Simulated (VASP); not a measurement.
# ZrS2 in VASP: single point with PBE+D3(BJ)

Aim: the single point of ZrS2 with PBE+D3(BJ).

Everything below comes from runs of VASP 6.6.1. Logs are shortened: lines on timing, memory, paths and dates and some standing lists are left out, and cuts for length are marked.

### Step 1. The cell of the first run

The cell holds a slab with vacuum, 6 atoms: a = 3.649 Å, b = 3.649 Å, c = 23.334 Å, α = 90.00°, β = 90.00°, γ = 120.00°.

### Step 2. Single point, PBE+D3(BJ) (layers slid over each other)

File INCAR:

```
SYSTEM = ZrS2
  ALGO = Normal
  DIPOL = 0.5 0.5 0.388
  EDIFF = 1E-6
  ENCUT = 400
  GGA = PE
  GGA_COMPAT = .FALSE.
  IDIPOL = 3
  ISIF = 2
  ISMEAR = 0
  IVDW = 12
  LASPH = .TRUE.
  LCHARG = .FALSE.
  LDIPOL = .TRUE.
  LREAL = .FALSE.
  LWAVE = .FALSE.
  NBANDS = 33
  NELM = 120
  NELMDL = -8
  PREC = Accurate
  SIGMA = 0.05
```

File KPOINTS:

```
k-points
0
G
  9 9 1
  0 0 0
```

File POSCAR:

```
ZrS2
1.0
    3.6488396579      0.0000000000      0.0000000000
   -1.8244198290      3.1599878381      0.0000000000
    0.0000000000      0.0000000000     23.3343042660
S Zr
4 2
Direct
    0.6666666667      0.3333333333      0.1928491181
    0.3333333333      0.6666666667      0.3178647218
    0.5000000000      1.0000000000      0.4588588548
    0.8333333333      0.6666666667      0.5838744584
    0.0000000000      0.0000000000      0.2553569199
    1.1666666667      1.3333333333      0.5213666566
```

Potentials or basis: VASP PAW PBE potentials, release 64 (S, Zr_sv).

Launch:

```
$ cat potpaw_PBE.64/S/POTCAR potpaw_PBE.64/Zr_sv/POTCAR > POTCAR
$ mpirun -np 1 vasp_std > vasp.out
```

OUTCAR:

```text
SYSTEM = ZrS2
   EDIFF = 1E-6
   ENCUT = 400
   GGA = PE
   ISIF = 2
   ISMEAR = 0
   IVDW = 12
   LASPH = .TRUE.
   LREAL = .FALSE.
   NELM = 120
   NELMDL = -8
   PREC = Accurate
 IVDW          = 12

 ion  position               nearest neighbor table
   1  0.667  0.333  0.193-   5 2.56   5 2.56   5 2.56
   2  0.333  0.667  0.318-   5 2.56   5 2.56   5 2.56
   3  0.500  0.000  0.459-   6 2.56   6 2.56   6 2.56
   4  0.833  0.667  0.584-   6 2.56   6 2.56   6 2.56
   5  0.000  0.000  0.255-   1 2.56   1 2.56   1 2.56   2 2.56   2 2.56   2 2.56
   6  0.167  0.333  0.521-   4 2.56   4 2.56   3 2.56   3 2.56   3 2.56   4 2.56

  LATTYP: Found a hexagonal cell.
 ALAT       =     3.6488396579
 C/A-ratio  =     6.3949930536

  Lattice vectors:

 A1 = (   3.6488396579,   0.0000000000,   0.0000000000)
 A2 = (  -1.8244198290,   3.1599878381,   0.0000000000)
 A3 = (   0.0000000000,   0.0000000000,  23.3343042660)

Analysis of symmetry for initial positions (statically):
=====================================================================
 Subroutine PRICEL returns:
 Original cell was already a primitive cell.

 Routine SETGRP: Setting up the symmetry group for a
 hexagonal supercell.

 Subroutine GETGRP returns: Found  2 space group operations
 (whereof  2 operations were pure point group operations)
 out of a pool of 24 trial point group operations.

The static configuration has the point symmetry C_1h.

Analysis of symmetry for dynamics (positions and initial velocities):
=====================================================================
 Subroutine PRICEL returns:
 Original cell was already a primitive cell.

 Routine SETGRP: Setting up the symmetry group for a
 hexagonal supercell.

 Subroutine GETGRP returns: Found  2 space group operations
 (whereof  2 operations were pure point group operations)
 out of a pool of 24 trial point group operations.

The dynamic configuration has the point symmetry C_1h.

 Subroutine INISYM returns: Found  2 space group operations
 (whereof  2 operations are pure point group operations),
 and found     1 'primitive' translations

----------------------------------------------------------------------------------------

                                     Primitive cell

  volume of cell :     269.0513

  direct lattice vectors                    reciprocal lattice vectors
     3.648839658  0.000000000  0.000000000     0.274059727  0.158228457  0.000000000
    -1.824419829  3.159987838  0.000000000     0.000000000  0.316456914  0.000000000
     0.000000000  0.000000000 23.334304266     0.000000000  0.000000000  0.042855360

  length of vectors
     3.648839658  3.648839658 23.334304266     0.316456914  0.316456914  0.042855360

  position of ions in fractional coordinates (direct lattice)
     0.666666667  0.333333333  0.192849118
     0.333333333  0.666666667  0.317864722
     0.500000000  0.000000000  0.458858855
     0.833333333  0.666666667  0.583874458
     0.000000000  0.000000000  0.255356920
     0.166666667  0.333333333  0.521366657

  ion indices of the primitive-cell ions
   primitive index   ion index
                 1           1
                 2           2
                 3           3
                 4           4
                 5           5
                 6           6

----------------------------------------------------------------------------------------

 KPOINTS: k-points

Automatic generation of k-mesh.
 Grid dimensions read from file:
 generate k-points for:    9    9    1

 Generating k-lattice:

  Cartesian coordinates                     Fractional coordinates (reciprocal lattice)
     0.030451081  0.017580940  0.000000000     0.111111111  0.000000000  0.000000000
     0.000000000  0.035161879  0.000000000     0.000000000  0.111111111  0.000000000
     0.000000000  0.000000000  0.042855360     0.000000000  0.000000000  1.000000000

  Length of vectors
     0.035161879  0.035161879  0.042855360

  Shift w.r.t. Gamma in fractional coordinates (k-lattice)
     0.000000000  0.000000000  0.000000000

 Subroutine IBZKPT returns following result:
 ===========================================

 Found     25 irreducible k-points:

 Following reciprocal coordinates:
            Coordinates               Weight
  0.000000  0.000000  0.000000      1.000000
  0.111111  0.000000  0.000000      4.000000
  0.000000  0.111111  0.000000      2.000000
  0.222222 -0.000000  0.000000      4.000000
  0.000000  0.222222  0.000000      2.000000
  0.333333 -0.000000  0.000000      4.000000
[... 16 lines left out ...]
 -0.222222 -0.444444  0.000000      4.000000
  0.444444  0.333333  0.000000      4.000000
   k-points           NKPTS =     25   k-points in BZ     NKDIM =     25   number of bands    NBANDS=     33
   number of dos      NEDOS =    301   number of ions     NIONS =      6
   total plane-waves  NPLWV =  92160
   dimension x,y,z NGX =    24 NGY =   24 NGZ =  160
   dimension x,y,z NGXF=    48 NGYF=   48 NGZF=  320
   ions per type =               4   2
   NGX,Y,Z   is equivalent  to a cutoff of  10.93, 10.93, 11.40 a.u.
   NGXF,Y,Z  is equivalent  to a cutoff of  21.87, 21.87, 22.80 a.u.
 SYSTEM =  ZrS2
   PREC   = accura    normal or accurate (medium, high low for compatibility)
   ISTART =      0    job   : 0-new  1-cont  2-samecut
   ICHARG =      2    charge: 1-file 2-atom 10-const
   ISPIN  =      1    spin polarized calculation?
   LNONCOLLINEAR =      F non collinear calculations
   LSORBIT =      F    spin-orbit coupling
   LASPH  =      T    aspherical Exc in radial PAW
   ENCUT  =  400.0 eV  29.40 Ry    5.42 a.u.   5.95  5.95 38.05*2*pi/ulx,y,z
   NELM   =    120;   NELMIN=  2; NELMDL= -8     # of ELM steps
   EDIFF  = 0.1E-05   stopping-criterion for ELM
   LREAL  =      F    real-space projection
   EDIFFG = 0.1E-04   stopping-criterion for IOM
   NSW    =      0    number of steps for IOM
   IBRION =     -1    ionic relax: 0-MD 1-quasi-New 2-CG
   NFREE  =      0    steps in history (QN), initial steepest desc. (CG)
   ISIF   =      2    stress and relaxation
   ISYM   =      2    0-nonsym 1-usesym 2-fastsym
   POTIM  = 0.5000    time-step for ionic-motion
   TEBEG  =    0.0;   TEEND  =   0.0 temperature during run
   PSTRESS=    0.0 pullay stress
   NELECT =      48.0000    total number of electrons
   NUPDOWN=      -1.0000    fix difference up-down
   EMIN   =  10.00;   EMAX   =-10.00  energy-range for DOS
   EFERMI =   0.00;   METHOD = LEGACY
   ISMEAR =     0;   SIGMA  =   0.05  broadening in eV -4-tet -1-fermi 0-gaus
   EFERMI_NEDOS =   21; number of points for ismear=-14 and -15
   IALGO  =     38    algorithm
   IMIX   =      4    mixing-type and parameters
     AMIX     =   0.40;   BMIX     =  1.00
     AMIX_MAG =   1.60;   BMIX_MAG =  1.00
  volume/ion in A,a.u.               =      44.84       302.61
  Fermi-wavevector in a.u.,A,eV,Ry     =   0.921602  1.741576 11.556120  0.849351
  Thomas-Fermi vector in A             =   2.047037
   LORBIT       =      0    0 simple, 1 ext, 2 COOP (PROOUT), +10 PAW based schemes
   GGA     = PE    functional components
   LHFCALC =     F    Hartree Fock is set to
   AEXX    =    0.0000 exact exchange contribution
   IVDW    =    12    specifies the selected vdW correction
   LEPSILON=     F    determine dielectric tensor
   LRPA    =     F    only Hartree local field effects (RPA)
 non-spin polarized calculation
 Gauss-broadening in eV      SIGMA  =   0.05
  energy-cutoff  :      400.00
  volume of cell :      269.05
 maximum number of plane-waves:      4938
   NGX = 11   NGY = 11   NGZ = 77

 number of electron      48.0000011 magnetization

 dipolmoment           0.000000      0.000000     -0.000676 electrons x Angstroem

 Free energy of the ion-electron system (eV)
  ---------------------------------------------------
  ext. energy  EPLUGINS =         0.00000000
  ---------------------------------------------------
  free energy    TOTEN  =       -42.82913385 eV

  energy without entropy =      -42.82913385  energy(sigma->0) =      -42.82913385

 E-fermi :  -0.5537     XC(G=0):  -5.2853

 val. band max:       -0.8578475336   @ k =   0.0000   0.0000   0.0000
 cond. band min:       0.1743353708   @ k =   0.0000   0.4444   0.0000
 fundamental gap:      1.0321829043
 Fermi energy:        -0.5537183940

 k-point     1 :       0.0000    0.0000    0.0000
  band No.  band energies     occupation
      1     -49.7258      2.00000
      2     -49.7158      2.00000
      3     -27.7942      2.00000
      4     -27.7843      2.00000
      5     -27.6349      2.00000
      6     -27.6336      2.00000
[... 25 lines left out ...]
     32       4.3310      0.00000
     33       4.3636      0.00000

 k-point     2 :       0.1111    0.0000    0.0000
  band No.  band energies     occupation
      1     -49.7234      2.00000
      2     -49.7134      2.00000
      3     -27.7871      2.00000
      4     -27.7772      2.00000
      5     -27.6668      2.00000
      6     -27.6576      2.00000
[... 25 lines left out ...]
     32       3.9361      0.00000
     33       4.2828      0.00000
[... 754 lines left out ...]
     32       4.1809      0.00000
     33       5.0422      0.00000

 k-point    24 :       0.4444    0.3333    0.0000
  band No.  band energies     occupation
      1     -49.7041      2.00000
      2     -49.6941      2.00000
      3     -27.8642      2.00000
      4     -27.8553      2.00000
      5     -27.7620      2.00000
      6     -27.7507      2.00000
[... 25 lines left out ...]
     32       4.1971      0.00000
     33       5.0558      0.00000

 [... further k-points ...]

------------------------ aborting loop because EDIFF is reached ----------------------------------------

 vacuum level on the upper side and lower side of the slab       (xc-potential included)        -0.139        -0.128

 Edisp (eV)   -1.71389

 E8    (eV) :    -0.7500

  FORCE on cell =-STRESS in cart. coord.  units (eV):
  Direction    XX          YY          ZZ          XY          YZ          ZX
  --------------------------------------------------------------------------------------
  -------------------------------------------------------------------------------------
  Total      -0.34202    -0.31277    -0.37614     0.00000     0.14414    -0.00000
  in kB      -2.03671    -1.86250    -2.23988     0.00000     0.85836    -0.00000
  external pressure =       -2.05 kB  Pullay stress =        0.00 kB

 VOLUME and BASIS-vectors are now :
 -----------------------------------------------------------------------------
  energy-cutoff  :      400.00
  volume of cell :      269.05
      direct lattice vectors                 reciprocal lattice vectors
     3.648839658  0.000000000  0.000000000     0.274059727  0.158228457  0.000000000
    -1.824419829  3.159987838  0.000000000     0.000000000  0.316456914  0.000000000
     0.000000000  0.000000000 23.334304266     0.000000000  0.000000000  0.042855360

 POSITION                                       TOTAL-FORCE (eV/Angst)
 -----------------------------------------------------------------------------------
      1.82442      1.05333      4.50000         0.000000     -0.007341     -0.002372
     -0.00000      2.10666      7.41715         0.000000     -0.025847      0.003593
      1.82442      0.00000     10.70715        -0.000000      0.028380     -0.003804
      1.82442      2.10666     13.62430        -0.000000      0.008279      0.001589
      0.00000      0.00000      5.95858        -0.000000      0.000925      0.044995
      0.00000      1.05333     12.16573         0.000000     -0.004396     -0.044001
 -----------------------------------------------------------------------------------
    total drift:                               -0.000000      0.000050     -0.000375

  FREE ENERGIE OF THE ION-ELECTRON SYSTEM (eV)
  ---------------------------------------------------
  free  energy   TOTEN  =       -44.5430233550 eV

  energy  without entropy=      -44.5430233550  energy(sigma->0) =      -44.54302336

 vacuum level on the upper side and lower side of the slab         5.395         5.405
```

Wall time 7.8 min (1 thread of Intel Xeon 8259CL, shared host); peak memory 0.36 GiB.

Results:

| Item | Value |
| --- | --- |
| Free energy | -44.5430 eV |
| Largest force | 0.045 eV/Å |
| Band gap on the k mesh | 1.03 eV (least direct gap 1.67 eV) |
| Dispersion energy per atom | -0.286 eV |

Forces in eV/Å, atoms in the order of the input:
```
S    0.000 -0.007 -0.002
S    0.000 -0.026  0.004
S    0.000  0.028 -0.004
S    0.000  0.008  0.002
Zr   0.000  0.001  0.045
Zr   0.000 -0.004 -0.044
```

Caveat: the cell differs from its parent crystal (layers slid over each other).
